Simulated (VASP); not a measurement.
# Hg in VASP: single point with r2SCAN

Aim: the single point of Hg with r2SCAN.

Everything below comes from runs of VASP 6.6.1. Logs are shortened: lines on timing, memory, paths and dates and some standing lists are left out, and cuts for length are marked.

### 1 The cell of the first run

The typed cell holds 1 atom: a = 3.288 Å, b = 3.288 Å, c = 3.797 Å, α = 54.73°, β = 54.73°, γ = 70.53°.

### 2 Single point, r2SCAN

The input, POSCAR:

```
Hg
1.0
    0.0000000000      2.6849649073      1.8982701895
    2.6849649073      0.0000000000      1.8982701895
    2.6849649073      2.6849649073      0.0000000000
Hg
1
Direct
    0.0000000000      0.0000000000      0.0000000000
```

The input, INCAR.step1:

```
SYSTEM = Hg
PREC = Accurate ; ENCUT = 520
ISMEAR = 0 ; SIGMA = 0.15
LREAL = .FALSE. ; LASPH = .TRUE.
NELM = 80 ; NBANDS = 12
GGA = PE ; ALGO = Normal
EDIFF = 1E-4 ; LWAVE = .TRUE.
LCHARG = .FALSE.
```

The input, INCAR.step2:

```
SYSTEM = Hg
PREC = Accurate ; ENCUT = 520
EDIFF = 1E-7 ; ISMEAR = 0
SIGMA = 0.15 ; LREAL = .FALSE.
LASPH = .TRUE. ; NELM = 80
ALGO = Normal ; ISIF = 2
LWAVE = .FALSE. ; LCHARG = .FALSE.
METAGGA = R2SCAN ; LMIXTAU = .TRUE.
NBANDS = 12 ; ISTART = 1
```

The input, KPOINTS:

```
regular mesh
0
G
  20 20 20
  0 0 0
```

Potentials or basis: VASP PAW PBE potentials, release 64 (Hg).

Run with:

```
> cat potpaw_PBE.64/Hg/POTCAR > POTCAR
> cp INCAR.step1 INCAR
> mpirun -np 1 vasp_std > vasp.out
> cp INCAR.step2 INCAR
> mpirun -np 1 vasp_std > vasp.out
```

OUTCAR:

```text
SYSTEM = Hg
   PREC = Accurate
   ENCUT = 520
   EDIFF = 1E-7
   ISMEAR = 0
   LREAL = .FALSE.
   LASPH = .TRUE.
   NELM = 80
   ISIF = 2
   METAGGA = R2SCAN
   ISTART = 1

 ion  position               nearest neighbor table
   1  0.000  0.000  0.000-

  LATTYP: Found a body centered tetragonal cell.
 ALAT       =     3.7971137864
 C/A-ratio  =     0.9998489886

  Lattice vectors:

 A1 = (   0.0000000000,  -2.6849649073,  -1.8982701895)
 A2 = (   0.0000000000,   2.6849649073,  -1.8982701895)
 A3 = (   2.6849649073,   0.0000000000,   1.8982701895)

Analysis of symmetry for initial positions (statically):
=====================================================================
 Subroutine PRICEL returns:
 Original cell was already a primitive cell.

 Routine SETGRP: Setting up the symmetry group for a
 body centered tetragonal supercell.

 Subroutine GETGRP returns: Found 16 space group operations
 (whereof 16 operations were pure point group operations)
 out of a pool of 16 trial point group operations.

The static configuration has the point symmetry D_4h.

Analysis of symmetry for dynamics (positions and initial velocities):
=====================================================================
 Subroutine PRICEL returns:
 Original cell was already a primitive cell.

 Routine SETGRP: Setting up the symmetry group for a
 body centered tetragonal supercell.

 Subroutine GETGRP returns: Found 16 space group operations
 (whereof 16 operations were pure point group operations)
 out of a pool of 16 trial point group operations.

The dynamic configuration has the point symmetry D_4h.

 Subroutine INISYM returns: Found 16 space group operations
 (whereof 16 operations are pure point group operations),
 and found     1 'primitive' translations

----------------------------------------------------------------------------------------

                                     Primitive cell

  volume of cell :      27.3694

  direct lattice vectors                    reciprocal lattice vectors
     0.000000000  2.684964907  1.898270190    -0.186222173  0.186222173  0.263397699
     2.684964907  0.000000000  1.898270190     0.186222173 -0.186222173  0.263397699
     2.684964907  2.684964907  0.000000000     0.186222173  0.186222173 -0.263397699

  length of vectors
     3.288231480  3.288231480  3.797113786     0.372472473  0.372472473  0.372472473

  position of ions in fractional coordinates (direct lattice)
     0.000000000  0.000000000  0.000000000

  ion indices of the primitive-cell ions
   primitive index   ion index
                 1           1

----------------------------------------------------------------------------------------

 KPOINTS: regular mesh

Automatic generation of k-mesh.
 Grid dimensions read from file:
 generate k-points for:   20   20   20

 Generating k-lattice:

  Cartesian coordinates                     Fractional coordinates (reciprocal lattice)
    -0.009311109  0.009311109  0.013169885     0.050000000  0.000000000  0.000000000
     0.009311109 -0.009311109  0.013169885     0.000000000  0.050000000  0.000000000
     0.009311109  0.009311109 -0.013169885     0.000000000  0.000000000  0.050000000

  Length of vectors
     0.018623624  0.018623624  0.018623624

  Shift w.r.t. Gamma in fractional coordinates (k-lattice)
     0.000000000  0.000000000  0.000000000

 Subroutine IBZKPT returns following result:
 ===========================================

 Found    641 irreducible k-points:

 Following reciprocal coordinates:
            Coordinates               Weight
  0.000000  0.000000  0.000000      1.000000
  0.050000  0.000000  0.000000      8.000000
  0.100000 -0.000000  0.000000      8.000000
  0.150000 -0.000000  0.000000      8.000000
  0.200000 -0.000000  0.000000      8.000000
  0.250000  0.000000  0.000000      8.000000
[... 16 lines left out ...]
 -0.400000  0.050000  0.000000      8.000000
 -0.350000  0.050000  0.000000      8.000000
 [... further k-points ...]
   k-points           NKPTS =    641   k-points in BZ     NKDIM =    641   number of bands    NBANDS=     12
   number of dos      NEDOS =    301   number of ions     NIONS =      1
   total plane-waves  NPLWV =  16128
   dimension x,y,z NGX =    24 NGY =   24 NGZ =   28
   dimension x,y,z NGXF=    48 NGYF=   48 NGZF=   56
   ions per type =               1
   NGX,Y,Z   is equivalent  to a cutoff of  12.13, 12.13, 12.26 a.u.
   NGXF,Y,Z  is equivalent  to a cutoff of  24.27, 24.27, 24.52 a.u.
 SYSTEM =  Hg
   PREC   = accura    normal or accurate (medium, high low for compatibility)
   ISTART =      1    job   : 0-new  1-cont  2-samecut
   ICHARG =      0    charge: 1-file 2-atom 10-const
   ISPIN  =      1    spin polarized calculation?
   LNONCOLLINEAR =      F non collinear calculations
   LSORBIT =      F    spin-orbit coupling
   LASPH  =      T    aspherical Exc in radial PAW
   ENCUT  =  520.0 eV  38.22 Ry    6.18 a.u.   6.11  6.11  7.06*2*pi/ulx,y,z
   NELM   =     80;   NELMIN=  2; NELMDL=  0     # of ELM steps
   EDIFF  = 0.1E-06   stopping-criterion for ELM
   LREAL  =      F    real-space projection
   EDIFFG = 0.1E-05   stopping-criterion for IOM
   NSW    =      0    number of steps for IOM
   IBRION =     -1    ionic relax: 0-MD 1-quasi-New 2-CG
   NFREE  =      0    steps in history (QN), initial steepest desc. (CG)
   ISIF   =      2    stress and relaxation
   ISYM   =      2    0-nonsym 1-usesym 2-fastsym
   POTIM  = 0.5000    time-step for ionic-motion
   TEBEG  =    0.0;   TEEND  =   0.0 temperature during run
   PSTRESS=    0.0 pullay stress
   NELECT =      12.0000    total number of electrons
   NUPDOWN=      -1.0000    fix difference up-down
   EMIN   =  10.00;   EMAX   =-10.00  energy-range for DOS
   EFERMI =   0.00;   METHOD = LEGACY
   ISMEAR =     0;   SIGMA  =   0.15  broadening in eV -4-tet -1-fermi 0-gaus
   EFERMI_NEDOS =   21; number of points for ismear=-14 and -15
   IALGO  =     38    algorithm
   IMIX   =      4    mixing-type and parameters
     AMIX     =   0.40;   BMIX     =  1.00
     AMIX_MAG =   1.60;   BMIX_MAG =  1.00
  volume/ion in A,a.u.               =      27.37       184.70
  Fermi-wavevector in a.u.,A,eV,Ry     =   1.243694  2.350241 21.045144  1.546774
  Thomas-Fermi vector in A             =   2.377993
   LORBIT       =      0    0 simple, 1 ext, 2 COOP (PROOUT), +10 PAW based schemes
   METAGGA = R2SCAN    functional components
   LHFCALC =     F    Hartree Fock is set to
   AEXX    =    0.0000 exact exchange contribution
   IVDW    =     0    specifies the selected vdW correction
   LEPSILON=     F    determine dielectric tensor
   LRPA    =     F    only Hartree local field effects (RPA)
 non-spin polarized calculation
 Gauss-broadening in eV      SIGMA  =   0.15
  energy-cutoff  :      520.00
  volume of cell :       27.37
 maximum number of plane-waves:       751
   NGX = 13   NGY = 13   NGZ = 13

 number of electron      11.9999998 magnetization

 Free energy of the ion-electron system (eV)
  ---------------------------------------------------
  ext. energy  EPLUGINS =         0.00000000
  ---------------------------------------------------
  free energy    TOTEN  =       -49.36511831 eV

  energy without entropy =      -49.36365524  energy(sigma->0) =      -49.36438678

 E-fermi :   1.5517     XC(G=0): -10.5821

 val. band max:        1.4909977155   @ k =  -0.4500   0.1500   0.1000
 cond. band min:       1.6638566914   @ k =  -0.4500   0.0500   0.4500
 fundamental gap:      0.1728589759
 Fermi energy:         1.5517427552

 k-point     1 :       0.0000    0.0000    0.0000
  band No.  band energies     occupation
      1      -6.5430      2.00000
      2      -5.4878      2.00000
      3      -5.4875      2.00000
      4      -5.4875      2.00000
      5      -4.8056      2.00000
      6      -4.8053      2.00000
      7      16.3446      0.00000
      8      16.3446      0.00000
      9      16.3463      0.00000
     10      16.9759      0.00000
     11      16.9759      0.00000
     12      16.9779      0.00000

 k-point     2 :       0.0500    0.0000    0.0000
  band No.  band energies     occupation
      1      -6.4814      2.00000
      2      -5.4962      2.00000
      3      -5.4829      2.00000
      4      -5.4625      2.00000
      5      -4.8146      2.00000
      6      -4.8053      2.00000
      7      15.6025      0.00000
      8      16.0881      0.00000
      9      16.1287      0.00000
     10      16.7862      0.00000
     11      16.9554      0.00000
     12      16.9733      0.00000

 k-point     3 :       0.1000   -0.0000    0.0000
  band No.  band energies     occupation
      1      -6.3047      2.00000
      2      -5.5207      2.00000
      3      -5.4628      2.00000
      4      -5.3882      2.00000
      5      -4.8387      2.00000
      6      -4.8045      2.00000
      7      13.9414      0.00000
      8      15.4408      0.00000
      9      15.5161      0.00000
     10      16.5207      0.00000
     11      16.9000      0.00000
     12      17.1411      0.00000
[... 286 lines left out ...]
 k-point    23 :      -0.4000    0.0500    0.0000
  band No.  band energies     occupation
      1      -5.9630      2.00000
      2      -5.7632      2.00000
      3      -4.9043      2.00000
      4      -4.8119      2.00000
      5      -4.4402      2.00000
      6      -1.9800      2.00000
      7       3.3661      0.00000
      8      10.7482      0.00000
      9      11.7528      0.00000
     10      15.7984      0.00000
     11      16.7686      0.00000
     12      19.8606      0.00000

 k-point    24 :      -0.3500    0.0500    0.0000
  band No.  band energies     occupation
      1      -5.9068      2.00000
      2      -5.7277      2.00000
      3      -4.9267      2.00000
      4      -4.8100      2.00000
      5      -4.5844      2.00000
      6      -2.9637      2.00000
      7       4.9317      0.00000
      8      11.2251      0.00000
      9      12.0719      0.00000
     10      15.8604      0.00000
     11      16.8204      0.00000
     12      19.1402      0.00000

 [... further k-points ...]

------------------------ aborting loop because EDIFF is reached ----------------------------------------

  FORCE on cell =-STRESS in cart. coord.  units (eV):
  Direction    XX          YY          ZZ          XY          YZ          ZX
  --------------------------------------------------------------------------------------
  -------------------------------------------------------------------------------------
  Total       -0.0167381     -0.0167381     -0.0165729      0.0000000      0.0000000      0.0000000
  in kB       -0.9798312     -0.9798312     -0.9701618      0.0000000      0.0000000      0.0000000
  external PRESSURE =      -0.9766080 kB  Pullay stress =       0.0000000 kB

 VOLUME and BASIS-vectors are now :
 -----------------------------------------------------------------------------
  energy-cutoff  :      520.00
  volume of cell :       27.37
      direct lattice vectors                 reciprocal lattice vectors
     0.000000000  2.684964907  1.898270190    -0.186222173  0.186222173  0.263397699
     2.684964907  0.000000000  1.898270190     0.186222173 -0.186222173  0.263397699
     2.684964907  2.684964907  0.000000000     0.186222173  0.186222173 -0.263397699

 POSITION                                       TOTAL-FORCE (eV/Angst)
 -----------------------------------------------------------------------------------
      0.00000      0.00000      0.00000         0.000000      0.000000     -0.000000
 -----------------------------------------------------------------------------------
    total drift:                               -0.000000     -0.000000     -0.000000

  FREE ENERGIE OF THE ION-ELECTRON SYSTEM (eV)
  ---------------------------------------------------
  free  energy   TOTEN  =       -49.3651183125 eV

  energy  without entropy=      -49.3636552423  energy(sigma->0) =      -49.36438678
```

Run time: 24 min. Hardware: 1 thread of Oxide Virtual Turin-like, shared host; peak memory 0.28 GiB.

Results:

| Property | Result |
| --- | --- |
| Free energy | -49.3651 eV |
| Pressure | -0.1 GPa |
| Band gap on the k mesh | zero (bands 6 and 7 overlap by 2.83 eV) |

Levels at points of the mesh, in eV from the Fermi level:
```tsv
k point	band 4	band 5	band 6	band 7	band 8	band 9
(0.00, 0.00, 0.00)	-7.04	-6.36	-6.36	14.79	14.79	14.79
(0.50, 0.00, 0.00)	-6.33	-5.86	-1.66	-0.64	9.00	10.11
(0.50, 0.50, 0.00)	-5.98	-5.98	2.18	4.01	4.01	4.02
(0.50, 0.00, 0.50)	-6.33	-5.86	-1.67	-0.64	9.00	10.11
```

Caveat: the PAW data sets were made with another functional, which shifts forces and pressure a little; spin-orbit coupling is left out, which moves the levels of the heavy elements.

The gap in the log of VASP goes by the Fermi energy; the results here count the filled bands.